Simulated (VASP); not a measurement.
HfTe5Mo: relaxation of cell and atoms with PBE

HfTe5Mo:

```xyz
7
Lattice="0.0000 4.8417 4.8417 4.8417 0.0000 4.8417 4.8417 4.8417 0.0000" Properties=species:S:1:pos:R:3 pbc="T T T"
Hf    4.8417    4.8417    4.8417
Te    6.2792    6.2792    6.2792
Te    3.4042    3.4042    6.2792
Te    3.4042    6.2792    3.4042
Te    6.2792    3.4042    3.4042
Te    2.4209    2.4209    2.4209
Mo    0.0000    0.0000    0.0000
```

The cell was generated, and may not be a known phase.

```yaml
Program: VASP 6.6.1
Task: relaxation of cell and atoms
Functional: PBE
Potentials_or_basis: VASP PAW PBE potentials, release 64 (Hf_pv, Te, Mo_sv)
Cutoff: 500 eV
k_mesh: 3 × 3 × 3
Occupations: gaussian, width 0.2 eV
Spin: no spin polarisation
Dipole_correction: no
Further_INCAR_settings: ALGO = Normal; EDIFF = 1e-07; IBRION = 2; EDIFFG = -0.08; NSW = 36; ISIF = 3
```

| Property | Result |
| --- | --- |
| Relaxed volume | 41.72 Å³/atom |
| Relaxed cell | a = 7.447 Å, b = 7.447 Å, c = 7.447 Å, α = 60.00°, β = 60.00°, γ = 60.00° |
| Space group after relaxing (to 0.1 Å) | F-43m (No. 216) |
| Energy gained by relaxing | 274.7 meV/atom |
| Ionic steps | 5 |
| Pressure after relaxing | 0.1 GPa |
| Largest force after relaxing | 0.008 eV/Å |
| Band gap on the k mesh | zero (bands 27 and 28 overlap by 0.03 eV) |

Forces in eV/Å, atoms in the order of the input:
```
Hf   0.000  0.000  0.000
Te   0.004  0.004  0.004
Te  -0.004 -0.004  0.004
Te  -0.004  0.004 -0.004
Te   0.004 -0.004 -0.004
Te   0.000  0.000  0.000
Mo   0.000  0.000  0.000
```

The path:
| step | energy change (eV) | largest force (eV/Å) | pressure (GPa) | volume (Å³) |
| --- | --- | --- | --- | --- |
| 1 | 0.0000 | 1.3433 | 11.44 | 227.00 |
| 2 | -1.8327 | 0.1978 | -1.45 | 311.90 |
| 3 | -1.9196 | 0.1555 | 0.09 | 290.63 |
| 4 | -1.9205 | 0.1557 | -0.09 | 292.65 |
| 5 | -1.9228 | 0.0076 | 0.05 | 292.02 |

Final structure:
```cif
data_structure
_symmetry_space_group_name_H-M 'P 1'
_symmetry_Int_Tables_number 1
_cell_length_a 7.4469
_cell_length_b 7.4469
_cell_length_c 7.4469
_cell_angle_alpha 60.000
_cell_angle_beta 60.000
_cell_angle_gamma 60.000
_cell_volume 292.02
loop_
_atom_site_label
_atom_site_type_symbol
_atom_site_fract_x
_atom_site_fract_y
_atom_site_fract_z
_atom_site_occupancy
Hf1 Hf 0.50000 0.50000 0.50000 1
Te1 Te 0.64491 0.64491 0.64491 1
Te2 Te 0.64491 0.64491 0.06528 1
Te3 Te 0.64491 0.06528 0.64491 1
Te4 Te 0.06528 0.64491 0.64491 1
Te5 Te 0.25000 0.25000 0.25000 1
Mo1 Mo 0.00000 0.00000 0.00000 1
```

Levels at points of the mesh, in eV from the Fermi level:
```tsv
k point	band 24	band 25	band 26	band 27	band 28	band 29
(0.00, 0.00, 0.00)	-0.30	0.04	0.06	0.06	0.07	0.07
```

Run time: 27 min on 1 thread of AMD EPYC 7R43 64-Core Processor (Zen 3), on a shared host, peak memory 0.33 GiB.

Caveat: the k points lie up to 0.34 Å⁻¹ apart in the final cell; the volume moved by over 15 % at a fixed basis, so the end points are rough; spin-orbit coupling is left out, which moves the levels of the heavy elements.
